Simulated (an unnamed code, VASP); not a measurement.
# Two plane-wave programs on BaTiO3

```xyz
10
Lattice="2.8277 -4.8977 0.0000 5.6553 0.0000 0.0000 2.8277 -1.6326 4.6355" Properties=species:S:1:pos:R:3 pbc="T T T"
Ba   10.8219   -6.0849    4.5142
Ba    6.3212   -3.3977    1.6175
Ti    8.6164   -5.4670    3.6268
Ti    2.7140   -1.6689    1.6036
O     5.6050   -2.0669    4.3690
O     2.8624   -3.1692    1.6723
O     4.0835   -3.1010    0.0907
O     4.2978   -5.1345    2.6004
O     7.1689   -2.5577    0.2453
O     6.8900   -4.9010    2.5414
```

Alike in both runs: functional r2SCAN; k mesh 6 × 6 × 6; occupations fermi-dirac, width 0.05 eV; no spin polarisation.

|  | VASP | unnamed code |
| --- | --- | --- |
| version | VASP 6.6.1 | unnamed code |
| potentials or method | VASP PAW PBE potentials, release 64 (Ba_sv, Ti_sv, O) | unnamed-code PAW |
| plane-wave cutoff (eV) | 520 | 500 |
| valence electrons in the cell | 80 | 80 |
| task | single point | band structure |

```tsv
	VASP	unnamed code	unnamed code less VASP
gap on the k mesh at the Fermi level (eV)	0.51	0.49	-0.025
least direct gap on the mesh (eV)	0.58	0.55	-0.026
rms of the force components (eV/Å)	8.550	6.995	-1.5547
```

VASP's potentials were made for PBE, not for r2SCAN. Atom by atom the forces differ by 1.686 eV/Å (rms over components). The functional is the same, so the differences come from potentials, cutoffs and numerics.

Spin-orbit coupling is off throughout.

Cost of the runs:

|  | VASP | unnamed code |
| --- | --- | --- |
| wall time | not given | 76 s |
| run on | 4 cores (one MPI rank each) | 4 threads |
| processor | Intel Xeon Platinum 8259CL (Skylake/Cascade Lake) | Arm Neoverse V2 |
| launch command | `mpirun -np 4 vasp_std > vasp.out` | `dft run input.yaml --threads 4 --pin off --max-ram 11264MiB --backend cpu --events-out ev --progress --plain --runs-dir out` |

Each run was timed once on a shared host, so it is rough. A time includes anything else that the run computed. The unnamed code was a development build. These times show the scale of the cost.
